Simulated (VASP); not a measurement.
# Ge2TeO4 (I4/mmm) in VASP: single point with PBE

Aim: the single point of Ge2TeO4 with PBE.

Program: VASP 6.6.1. These are calculated values, not measurements. Logs are shortened: lines on timing, memory, paths and dates and some standing lists are left out, and cuts for length are marked.

### Step 1. The cell of the first run

It takes space group I4/mmm (No. 139, tetragonal). The conventional cell has a = 7.211 Å, b = 7.211 Å, c = 5.823 Å, α = 90.00°, β = 90.00°, γ = 90.00°. Ge (site symmetry -4m2) has 4 O at 1.94 Å within 2.6 Å. Within 3.1 Å of Te (site symmetry 4/mmm) lie 4 O at 2.32 Å. Within 2.6 Å of O (site symmetry m2m) lie 2 Ge at 1.94 Å and 1 Te at 2.32 Å and 1 O at 2.57 Å.

The cell was generated, and may not be a known phase.

### Step 2. Single point, PBE

Input file INCAR:

```
ALGO = Normal
EDIFF = 1E-6
ENCUT = 600
GGA = PE
GGA_COMPAT = F
ISIF = 2
ISMEAR = 0
LASPH = T
LCHARG = F
LREAL = F
LWAVE = F
NBANDS = 38
NELM = 120
PREC = Accurate
SIGMA = 0.15
```

Input file KPOINTS:

```
k-points
0
Gamma
  3 3 3
```

Input file POSCAR:

```
Ge2TeO4
1.0
   -3.6055068371      3.6055068371      2.9113404664
    3.6055068371     -3.6055068371      2.9113404664
    3.6055068371      3.6055068371     -2.9113404664
Ge Te O
2 1 4
Direct
    0.7500000000      0.2500000000      0.5000000000
    0.2500000000      0.7500000000      0.5000000000
    0.0000000000      0.0000000000      0.0000000000
    0.0000000000      0.3218854223      0.3218854223
    0.0000000000      0.6781145777      0.6781145777
    0.3218854223      0.0000000000      0.3218854223
    0.6781145777      0.0000000000      0.6781145777
```

Potentials or basis: VASP PAW PBE potentials, release 64 (Ge_d, Te, O).

Run with:

```bash
$ cat potpaw_PBE.64/Ge_d/POTCAR potpaw_PBE.64/Te/POTCAR potpaw_PBE.64/O/POTCAR > POTCAR
$ mpirun -np 1 vasp_std > vasp.out
```

OUTCAR:

```text
EDIFF = 1E-6
   ENCUT = 600
   GGA = PE
   ISIF = 2
   ISMEAR = 0
   LASPH = T
   LREAL = F
   NELM = 120
   PREC = Accurate

 ion  position               nearest neighbor table
   1  0.750  0.250  0.500-   5 1.94   6 1.94   4 1.94   7 1.94   2 2.91   2 2.91
   2  0.250  0.750  0.500-   4 1.94   7 1.94   6 1.94   5 1.94   1 2.91   1 2.91
   3  0.000  0.000  0.000-   4 2.32   5 2.32   6 2.32   7 2.32
   4  0.000  0.322  0.322-   2 1.94   1 1.94   3 2.32
   5  0.000  0.678  0.678-   1 1.94   2 1.94   3 2.32
   6  0.322  0.000  0.322-   1 1.94   2 1.94   3 2.32
   7  0.678  0.000  0.678-   2 1.94   1 1.94   3 2.32

  LATTYP: Found a body centered tetragonal cell.
 ALAT       =     7.2110136742
 C/A-ratio  =     0.8074705161

  Lattice vectors:

 A1 = (  -3.6055068371,   3.6055068371,   2.9113404664)
 A2 = (   3.6055068371,  -3.6055068371,   2.9113404664)
 A3 = (   3.6055068371,   3.6055068371,  -2.9113404664)

Analysis of symmetry for initial positions (statically):
=====================================================================
 Subroutine PRICEL returns:
 Original cell was already a primitive cell.

 Routine SETGRP: Setting up the symmetry group for a
 body centered tetragonal supercell.

 Subroutine GETGRP returns: Found 16 space group operations
 (whereof 16 operations were pure point group operations)
 out of a pool of 16 trial point group operations.

The static configuration has the point symmetry D_4h.

Analysis of symmetry for dynamics (positions and initial velocities):
=====================================================================
 Subroutine PRICEL returns:
 Original cell was already a primitive cell.

 Routine SETGRP: Setting up the symmetry group for a
 body centered tetragonal supercell.

 Subroutine GETGRP returns: Found 16 space group operations
 (whereof 16 operations were pure point group operations)
 out of a pool of 16 trial point group operations.

The dynamic configuration has the point symmetry D_4h.

 Subroutine INISYM returns: Found 16 space group operations
 (whereof 16 operations are pure point group operations),
 and found     1 'primitive' translations

----------------------------------------------------------------------------------------

                                     Primitive cell

  volume of cell :     151.3860

  direct lattice vectors                    reciprocal lattice vectors
    -3.605506837  3.605506837  2.911340466     0.000000000  0.138676758  0.171742194
     3.605506837 -3.605506837  2.911340466     0.138676758  0.000000000  0.171742194
     3.605506837  3.605506837 -2.911340466     0.138676758  0.138676758  0.000000000

  length of vectors
     5.871563882  5.871563882  5.871563882     0.220741080  0.220741080  0.196118552

  position of ions in fractional coordinates (direct lattice)
     0.750000000  0.250000000  0.500000000
     0.250000000  0.750000000  0.500000000
     0.000000000  0.000000000  0.000000000
     0.000000000  0.321885422  0.321885422
     0.000000000  0.678114578  0.678114578
     0.321885422  0.000000000  0.321885422
     0.678114578  0.000000000  0.678114578

  ion indices of the primitive-cell ions
   primitive index   ion index
                 1           1
                 2           2
                 3           3
                 4           4
                 5           5
                 6           6
                 7           7

----------------------------------------------------------------------------------------

 KPOINTS: k-points

Automatic generation of k-mesh.
 Grid dimensions read from file:
 generate k-points for:    3    3    3

 Generating k-lattice:

  Cartesian coordinates                     Fractional coordinates (reciprocal lattice)
     0.000000000  0.046225586  0.057247398     0.333333333  0.000000000  0.000000000
     0.046225586  0.000000000  0.057247398     0.000000000  0.333333333  0.000000000
     0.046225586  0.046225586  0.000000000     0.000000000  0.000000000  0.333333333

  Length of vectors
     0.073580360  0.073580360  0.065372851

  Shift w.r.t. Gamma in fractional coordinates (k-lattice)
     0.000000000  0.000000000  0.000000000

 Subroutine IBZKPT returns following result:
 ===========================================

 Found      6 irreducible k-points:

 Following reciprocal coordinates:
            Coordinates               Weight
  0.000000  0.000000  0.000000      1.000000
  0.333333 -0.000000  0.000000      8.000000
  0.333333  0.333333  0.000000      8.000000
 -0.333333  0.333333  0.000000      4.000000
 -0.333333  0.333333  0.333333      4.000000
 -0.333333 -0.333333  0.333333      2.000000
   k-points           NKPTS =      6   k-points in BZ     NKDIM =      6   number of bands    NBANDS=     38
   number of dos      NEDOS =    301   number of ions     NIONS =      7
   total plane-waves  NPLWV = 110592
   dimension x,y,z NGX =    48 NGY =   48 NGZ =   48
   dimension x,y,z NGXF=    96 NGYF=   96 NGZF=   96
   ions per type =               2   1   4
   NGX,Y,Z   is equivalent  to a cutoff of  13.59, 13.59, 13.59 a.u.
   NGXF,Y,Z  is equivalent  to a cutoff of  27.18, 27.18, 27.18 a.u.
 SYSTEM =  unknown system
   PREC   = accura    normal or accurate (medium, high low for compatibility)
   ISTART =      0    job   : 0-new  1-cont  2-samecut
   ICHARG =      2    charge: 1-file 2-atom 10-const
   ISPIN  =      1    spin polarized calculation?
   LNONCOLLINEAR =      F non collinear calculations
   LSORBIT =      F    spin-orbit coupling
   LASPH  =      T    aspherical Exc in radial PAW
   ENCUT  =  600.0 eV  44.10 Ry    6.64 a.u.  11.73 11.73 11.73*2*pi/ulx,y,z
   NELM   =    120;   NELMIN=  2; NELMDL= -5     # of ELM steps
   EDIFF  = 0.1E-05   stopping-criterion for ELM
   LREAL  =      F    real-space projection
[... 7 lines left out ...]
   TEBEG  =    0.0;   TEEND  =   0.0 temperature during run
   PSTRESS=    0.0 pullay stress
   NELECT =      58.0000    total number of electrons
   NUPDOWN=      -1.0000    fix difference up-down
   EMIN   =  10.00;   EMAX   =-10.00  energy-range for DOS
   EFERMI =   0.00;   METHOD = LEGACY
   ISMEAR =     0;   SIGMA  =   0.15  broadening in eV -4-tet -1-fermi 0-gaus
   EFERMI_NEDOS =   21; number of points for ismear=-14 and -15
   IALGO  =     38    algorithm
   IMIX   =      4    mixing-type and parameters
     AMIX     =   0.40;   BMIX     =  1.00
     AMIX_MAG =   1.60;   BMIX_MAG =  1.00
  volume/ion in A,a.u.               =      21.63       145.94
  Fermi-wavevector in a.u.,A,eV,Ry     =   1.189019  2.246921 19.235470  1.413767
  Thomas-Fermi vector in A             =   2.325136
   LORBIT       =      0    0 simple, 1 ext, 2 COOP (PROOUT), +10 PAW based schemes
   GGA     = PE    functional components
   LHFCALC =     F    Hartree Fock is set to
   AEXX    =    0.0000 exact exchange contribution
   IVDW    =     0    specifies the selected vdW correction
   LEPSILON=     F    determine dielectric tensor
   LRPA    =     F    only Hartree local field effects (RPA)
 non-spin polarized calculation
 Gauss-broadening in eV      SIGMA  =   0.15
  energy-cutoff  :      600.00
  volume of cell :      151.39
 maximum number of plane-waves:      5103
   NGX = 23   NGY = 23   NGZ = 23

 number of electron      57.9999993 magnetization

 Free energy of the ion-electron system (eV)
  ---------------------------------------------------
  ext. energy  EPLUGINS =         0.00000000
  ---------------------------------------------------
  free energy    TOTEN  =       -38.10727497 eV

  energy without entropy =      -38.10680072  energy(sigma->0) =      -38.10703785

 E-fermi :   3.0967     XC(G=0):  -8.0613

 val. band max:        2.8224284570   @ k =  -0.3333  -0.3333   0.3333
 cond. band min:       3.4183046522   @ k =   0.3333   0.3333   0.0000
 fundamental gap:      0.5958761952
 Fermi energy:         3.0966999091

 k-point     1 :       0.0000    0.0000    0.0000
  band No.  band energies     occupation
      1     -23.2496      2.00000
      2     -23.2496      2.00000
      3     -23.2219      2.00000
      4     -23.1851      2.00000
      5     -23.1466      2.00000
      6     -23.1246      2.00000
[... 30 lines left out ...]
     37       7.2317      0.00000
     38       9.2622      0.00000

 k-point     2 :       0.3333   -0.0000    0.0000
  band No.  band energies     occupation
      1     -23.2344      2.00000
      2     -23.2344      2.00000
      3     -23.1885      2.00000
      4     -23.1808      2.00000
      5     -23.1380      2.00000
      6     -23.1225      2.00000
[... 30 lines left out ...]
     37       7.8900      0.00000
     38       8.7463      0.00000

 k-point     3 :       0.3333    0.3333    0.0000
  band No.  band energies     occupation
      1     -23.2350      2.00000
      2     -23.2338      2.00000
      3     -23.1882      2.00000
      4     -23.1811      2.00000
      5     -23.1380      2.00000
      6     -23.1223      2.00000
[... 30 lines left out ...]
     37       7.6501      0.00000
     38       8.3454      0.00000

 k-point     4 :      -0.3333    0.3333    0.0000
  band No.  band energies     occupation
      1     -23.2501      2.00000
      2     -23.2489      2.00000
      3     -23.2217      2.00000
      4     -23.1854      2.00000
      5     -23.1465      2.00000
      6     -23.1244      2.00000
[... 30 lines left out ...]
     37       8.1933      0.00000
     38       8.5555      0.00000

 k-point     5 :      -0.3333    0.3333    0.3333
  band No.  band energies     occupation
      1     -23.2494      2.00000
      2     -23.2494      2.00000
      3     -23.2216      2.00000
      4     -23.1859      2.00000
      5     -23.1465      2.00000
      6     -23.1243      2.00000
[... 30 lines left out ...]
     37       7.7541      0.00000
     38       9.6753      0.00000

 k-point     6 :      -0.3333   -0.3333    0.3333
  band No.  band energies     occupation
      1     -23.2343      2.00000
      2     -23.2343      2.00000
      3     -23.1880      2.00000
      4     -23.1815      2.00000
      5     -23.1379      2.00000
      6     -23.1222      2.00000
[... 30 lines left out ...]
     37       7.5447      0.00000
     38       9.7961      0.00000

------------------------ aborting loop because EDIFF is reached ----------------------------------------

  FORCE on cell =-STRESS in cart. coord.  units (eV):
  Direction    XX          YY          ZZ          XY          YZ          ZX
  --------------------------------------------------------------------------------------
  -------------------------------------------------------------------------------------
  Total        0.0061190      0.0061190     -0.0200637      0.0000000      0.0000000      0.0000000
  in kB        0.0647598      0.0647598     -0.2123424      0.0000000      0.0000000      0.0000000
  external PRESSURE =      -0.0276076 kB  Pullay stress =       0.0000000 kB

 VOLUME and BASIS-vectors are now :
 -----------------------------------------------------------------------------
  energy-cutoff  :      600.00
  volume of cell :      151.39
      direct lattice vectors                 reciprocal lattice vectors
    -3.605506837  3.605506837  2.911340466     0.000000000  0.138676758  0.171742194
     3.605506837 -3.605506837  2.911340466     0.138676758  0.000000000  0.171742194
     3.605506837  3.605506837 -2.911340466     0.138676758  0.138676758  0.000000000

 POSITION                                       TOTAL-FORCE (eV/Angst)
 -----------------------------------------------------------------------------------
      0.00000      3.60551      1.45567         0.000000      0.000000     -0.000000
      3.60551      0.00000      1.45567         0.000000      0.000000      0.000000
      0.00000      0.00000      0.00000         0.000000      0.000000     -0.000000
      2.32112      0.00000      0.00000        -0.088989      0.000000     -0.000000
      4.88989      0.00000      0.00000         0.088989      0.000000     -0.000000
      0.00000      2.32112      0.00000         0.000000     -0.088989     -0.000000
      0.00000      4.88989      0.00000         0.000000      0.088989     -0.000000
 -----------------------------------------------------------------------------------
    total drift:                               -0.000000      0.000000      0.000000

  FREE ENERGIE OF THE ION-ELECTRON SYSTEM (eV)
  ---------------------------------------------------
  free  energy   TOTEN  =       -38.1072749702 eV

  energy  without entropy=      -38.1068007206  energy(sigma->0) =      -38.10703785
```

It took 85 s on 1 thread of Intel Xeon (Emerald Rapids), shared host; peak memory 0.33 GiB.

Results:

* Free energy: -38.1073 eV
* Pressure: 0.0 GPa
* Largest force: 0.089 eV/Å
* Band gap on the k mesh: 0.60 eV (least direct gap 1.29 eV)

Forces on the atoms (eV/Å):
```
Ge   0.000  0.000  0.000
Ge   0.000  0.000  0.000
Te   0.000  0.000  0.000
O   -0.089  0.000  0.000
O    0.089  0.000  0.000
O    0.000 -0.089  0.000
O    0.000  0.089  0.000
```

Caveat: the k points lie up to 0.46 Å⁻¹ apart; spin-orbit coupling is left out, which moves the levels of the heavy elements. A k mesh can miss the band edges.
